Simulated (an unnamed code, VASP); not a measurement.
BeTe3: VASP beside the unnamed code

INCAR

```
PREC     = Accurate       # precision mode
ENCUT    = 600            # plane-wave cutoff, eV
EDIFF    = 1E-7           # SCF threshold, eV
ISMEAR   = 0              # smearing method
SIGMA    = 0.2            # smearing width, eV
LREAL    = False          # projectors in reciprocal space
LASPH    = True           # aspherical terms in the spheres
NELM     = 80             # most SCF steps
ALGO     = Normal         # electronic algorithm
ISIF     = 3              # what is computed and relaxed
LWAVE    = False          # write WAVECAR
LCHARG   = False          # write CHGCAR
GGA      = PE             # functional
IBRION   = 2              # ionic algorithm
NSW      = 36             # ionic steps
EDIFFG   = -0.08          # ionic threshold
```

File KPOINTS:

```
regular mesh
0
Gamma
  3 3 3
```

Contents of POSCAR:

```
BeTe3
1.0
    5.8000000000      0.0000000000      0.0000000000
    0.0000000000      5.8000000000      0.0000000000
    0.0000000000      0.0000000000      6.2800000000
Be Te
2 6
Direct
    0.0000000000      0.0000000000      0.0000000000
    0.5000000000      0.5000000000      0.0000000000
    0.7300000000      0.7700000000      0.7930000000
    0.2700000000      0.2300000000      0.7930000000
    0.7700000000      0.2700000000      0.2070000000
    0.2300000000      0.7300000000      0.2070000000
    0.5000000000      0.0000000000      0.4750000000
    0.0000000000      0.5000000000      0.5250000000
```

Input for the unnamed code:

```yaml
crystal:
  lattice:
    - [5.8, 0.0, 0.0]
    - [0.0, 5.8, 0.0]
    - [0.0, 0.0, 6.28]
  atoms:
    - { symbol: Be, position: [0.0, 0.0, 0.0] }
    - { symbol: Be, position: [0.5, 0.5, 0.0] }
    - { symbol: Te, position: [0.73, 0.77, 0.793] }
    - { symbol: Te, position: [0.27, 0.23, 0.793] }
    - { symbol: Te, position: [0.77, 0.27, 0.207] }
    - { symbol: Te, position: [0.23, 0.73, 0.207] }
    - { symbol: Te, position: [0.5, 0.0, 0.475] }
    - { symbol: Te, position: [0.0, 0.5, 0.525] }
basis:
  ecutwfc: 420
kpoints:
  mp_grid: { grid: [3, 3, 3] }
hamiltonian:
  xc: pbe
scf:
  occupations: { method: gaussian, width: 0.2 }
  lower_state_search: "off"
output:
  forces: true
  stress: true
  eigenvalues: true
relax:
  adjacent_minimum: "off"
  f_tol: 0.08
  max_steps: 16
  cell: { stress_tol: 0.8 }
```

Alike in both runs: task relaxation of cell and atoms; functional PBE; k mesh 3 × 3 × 3; occupations gaussian, width 0.2 eV; no spin polarisation.

|  | VASP | unnamed code |
| --- | --- | --- |
| version | VASP 6.6.1 | unnamed code |
| potentials or method | VASP PAW PBE potentials, release 64 (Be, Te), cutoff 600 eV | scalar-relativistic, plane waves, PAW |
| valence electrons in the cell | 40 | 100 |

```csv
,VASP,unnamed code,unnamed code less VASP
"gap on the k mesh at the Fermi level, each at its own relaxed structure (eV)",0.52,0.50,-0.021
relaxed volume (Å³/atom),33.37,33.50,+0.129
relaxed length of the cell vector where the two differ most in proportion (Å),8.182,8.231,+0.0491
```

VASP's potentials hold 40 valence electrons a cell and the unnamed code's 100, so a difference there can come from the potentials and not from the codes.

Spin-orbit coupling is off throughout. Noted on VASP's run: the volume moved by over 15 %.

Cost of the runs:

|  | VASP | unnamed code |
| --- | --- | --- |
| wall time | not given | 56 s |
| run on | 1 core | 1 thread |
| processor | Intel Xeon 6975P-C (Granite Rapids) | Intel Xeon 6975P-C (Granite Rapids) |
| launch command | `mpirun -np 1 vasp_std > vasp.out` | `dft run input.yaml --threads 1 --pin off --max-ram 2560MiB --backend cpu --events-out ev --progress --plain --runs-dir out` |

Each time is that of a single run on a host shared with other jobs, which can slow it. The unnamed code's time covers its whole relaxation, of 12 steps. The unnamed code was a development build.
